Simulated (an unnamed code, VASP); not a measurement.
**Ga2Te2S in VASP and in the unnamed code**

```
CELL_PARAMETERS angstrom
5.00168 0.00000 0.00000
0.00000 5.00168 0.00000
0.00000 0.00000 5.56551
ATOMIC_POSITIONS crystal
Ga 0.50000 0.00000 0.12215
Ga 0.00000 0.50000 0.12215
Te 0.00000 0.00000 0.18332
Te 0.00000 0.00000 0.70337
S 0.50000 0.50000 0.07473
```

Alike in both runs: task relaxation of cell and atoms; functional PBE; k mesh 4 × 4 × 4; occupations gaussian, width 0.1 eV; no spin polarisation.

```csv
,VASP,unnamed code
version,VASP 6.6.1,unnamed code
potentials or method,"VASP PAW PBE potentials, release 64 (Ga_d, Te, S)","scalar-relativistic, plane waves, PAW"
plane-wave cutoff (eV),600,420
valence electrons in the cell,44,64
```

|  | VASP | unnamed code | unnamed code less VASP |
| --- | --- | --- | --- |
| gap on the k mesh at the Fermi level, each at its own relaxed structure (eV) | none | none | - |
| relaxed volume (Å³/atom) | 31.06 | 31.07 | +0.009 |
| relaxed length of the cell vector where the two differ most in proportion (Å) | 5.002 | 5.003 | +0.0007 |

A gap of «none» marks a metal or a gap that the smearing closes. VASP's potentials hold 44 valence electrons a cell and the unnamed code's 64, so a difference there can come from the potentials and not from the codes.

Neither program's run includes spin-orbit coupling.

Time and hardware:

|  | VASP | unnamed code |
| --- | --- | --- |
| wall time | not given | 187 s |
| run on | 1 core | 1 thread |
| processor | Intel Xeon Platinum 8488C (Sapphire Rapids) | Intel Xeon at 2.5 GHz (Skylake/Cascade Lake) |
| launch command | `mpirun -np 1 vasp_std > vasp.out` | `dft run input.yaml --threads 1 --pin off --max-ram 2560MiB --backend cpu --events-out ev --progress --plain --runs-dir out` |

Each run was timed once on a shared host, so it is rough. The unnamed code's time covers its whole relaxation, of 10 steps. The unnamed code was a development build.
